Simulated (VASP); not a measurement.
Input of a VASP 6.6.1 run:

The input INCAR:

```
SYSTEM = MgSn3S6
PREC = Accurate ; ENCUT = 520
EDIFF = 1E-6 ; ISMEAR = 0
SIGMA = 0.1 ; LREAL = .False.
LASPH = .True. ; NELM = 60
ALGO = Normal ; ISIF = 2
LWAVE = .False. ; LCHARG = .True.
GGA = PE ; LELF = .True.
LVHAR = .True. ; NBANDS = 51
```

The input KPOINTS:

```
regular mesh
0
Gamma
  3 3 4
  0 0 0
```

The input POSCAR:

```
MgSn3S6
1.0
    6.4728472000      0.0000000000      0.0000000000
   -3.2364236000      5.6056501000      0.0000000000
    0.0000000000      0.0000000000      6.7949221000
Mg Sn S
1 3 6
Direct
    0.0000000000      0.0000000000      0.0000000000
    0.3333333000      0.6666667000      0.0000000000
    0.6666667000      0.3333333000      0.0000000000
    0.0000000000      0.0000000000      0.5000000000
    0.3389970000      0.0000000000      0.2149530000
    0.0000000000      0.3389970000      0.2149530000
    0.6610030000      0.6610030000      0.2149530000
    0.0000000000      0.6610030000      0.7850470000
    0.6610030000      0.0000000000      0.7850470000
    0.3389970000      0.3389970000      0.7850470000
```

Potentials or basis: VASP PAW PBE potentials, release 64 (Mg, Sn_d, S).

The run is started by

```sh
$ cat potpaw_PBE.64/Mg/POTCAR potpaw_PBE.64/Sn_d/POTCAR potpaw_PBE.64/S/POTCAR > POTCAR
$ mpirun -np 1 vasp_std > vasp.out
```

Question: Estimate the pressure.

Answer: -0.1 GPa.

Question: What does it give for the largest force?

Answer: 0.019 eV/Å.

Question: Estimate the band gap on the k mesh.

Answer: 0.27 eV (least direct gap 0.57 eV).

Forces in eV/Å, atoms in the order of the input:
```
Mg   0.000  0.000  0.000
Sn   0.000  0.000  0.000
Sn   0.000  0.000  0.000
Sn   0.000  0.000  0.000
S    0.013  0.000 -0.014
S   -0.006  0.011 -0.014
S   -0.006 -0.011 -0.014
S    0.006 -0.011  0.014
S   -0.013  0.000  0.014
S    0.006  0.011  0.014
```

Caveat: spin-orbit coupling is left out, which moves the levels of the heavy elements. A k mesh can miss the band edges.

The PBE single point behind this (10 atoms in its input) took 2.9 min (wall time) on one MPI rank of Intel Xeon 8481C. The host was shared with other jobs, which can slow a run.
